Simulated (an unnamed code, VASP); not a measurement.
# MoS2 in VASP and in the unnamed code

```
Mo S
1.0
     3.14150    0.00000    0.00000
    -1.57075    2.72062    0.00000
     0.00000    0.00000   17.33730
Mo S
1 2
Direct
  0.00000 0.00000 0.00000
  0.33333 0.66667 0.08987
  0.33333 0.66667 0.91013
```

Alike in both runs: functional PBEsol; k mesh 12 × 12 × 2; occupations gaussian, width 0.02 eV; no spin polarisation.

The unnamed code relaxed the structure, and its values are those at the end. VASP's run is a single point on that final structure, the one shown.

|  | VASP | unnamed code |
| --- | --- | --- |
| version | VASP 6.6.1 | unnamed code |
| potentials or method | VASP PAW PBE potentials, release 64 (Mo_sv, S) | scalar-relativistic, plane waves, PAW |
| plane-wave cutoff (eV) | 520 | 420 |
| valence electrons in the cell | 26 | 26 |

The unnamed code gave:

| Quantity | Value |
| --- | --- |
| gap on the k mesh at the Fermi level (eV) | 1.80 |
| least direct gap on the mesh (eV) | 1.80 |

Which values does VASP return?

gap on the k mesh at the Fermi level (eV): 1.81; least direct gap on the mesh (eV): 1.81.

VASP's potentials were made for PBE, not for PBEsol. The unnamed code's warnings: xc potential rough in thin density.

Time and hardware:

|  | VASP | unnamed code |
| --- | --- | --- |
| wall time | not given | 40 s |
| run on | 1 core | 1 thread |
| processor | Intel Xeon Platinum 8259CL (Skylake/Cascade Lake) | Intel Xeon Platinum 8259CL (Skylake/Cascade Lake) |
| launch command | `mpirun -np 1 vasp_std > vasp.out` | `dft run input.yaml --threads 1 --pin off --max-ram 2560MiB --backend cpu --events-out ev --progress --plain --runs-dir out` |

Each time is that of a single run on a host shared with other jobs, which can slow it. The unnamed code's time covers its whole relaxation, of 4 steps. The unnamed code was a development build. These times show the scale of the cost.
